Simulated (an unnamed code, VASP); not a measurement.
# Two plane-wave programs on Na

File INCAR:

```
PREC = Accurate ; ENCUT = 520
EDIFF = 1E-6 ; ISMEAR = 0
SIGMA = 0.15 ; LREAL = F
LASPH = T ; NELM = 60
ALGO = Normal ; ISIF = 2
LWAVE = F ; LCHARG = T
GGA = PS ; LELF = T
LVHAR = T ; NBANDS = 10
```

Contents of KPOINTS:

```
Automatic mesh
0
Gamma
  16 16 16
```

File POSCAR:

```
Na
1.0
   -2.0116250000      2.0116250000      2.1175000000
    2.0116250000     -2.0116250000      2.1175000000
    2.0116250000      2.0116250000     -2.1175000000
Na
1
Direct
    0.0000000000      0.0000000000      0.0000000000
```

Input for the unnamed code:

```yaml
crystal:
  lattice:
    - [-2.011625, 2.011625, 2.1175]
    - [2.011625, -2.011625, 2.1175]
    - [2.011625, 2.011625, -2.1175]
  atoms:
    - { symbol: Na, position: [0.0, 0.0, 0.0] }
basis:
  ecutwfc: 420
kpoints:
  mp_grid: { grid: [16, 16, 16] }
hamiltonian:
  xc: pbesol
scf:
  occupations: { method: gaussian, width: 0.15 }
output:
  forces: true
  stress: true
  eigenvalues: true
```

Change from the starting cell: strain -0.050 along x and y, +0.000 along z, atoms carried along.

Alike in both runs: task single point; functional PBEsol; k mesh 16 × 16 × 16; occupations gaussian, width 0.15 eV; no spin polarisation.

|  | VASP | unnamed code |
| --- | --- | --- |
| version | VASP 6.6.1 | unnamed code |
| potentials or method | VASP PAW PBE potentials, release 64 (Na_pv) | scalar-relativistic, plane waves, PAW |
| plane-wave cutoff (eV) | 520 | 420 |
| valence electrons in the cell | 7 | 9 |

```csv
,VASP,unnamed code,unnamed code less VASP
gap on the k mesh at the Fermi level (eV),none,none,-
pressure (GPa),0.5,0.5,+0.03
```

VASP's potentials were made for PBE, not for PBEsol. A gap of «none» marks a metal or a gap that the smearing closes. VASP's potentials hold 7 valence electrons a cell and the unnamed code's 9, so a difference there can come from the potentials and not from the codes.
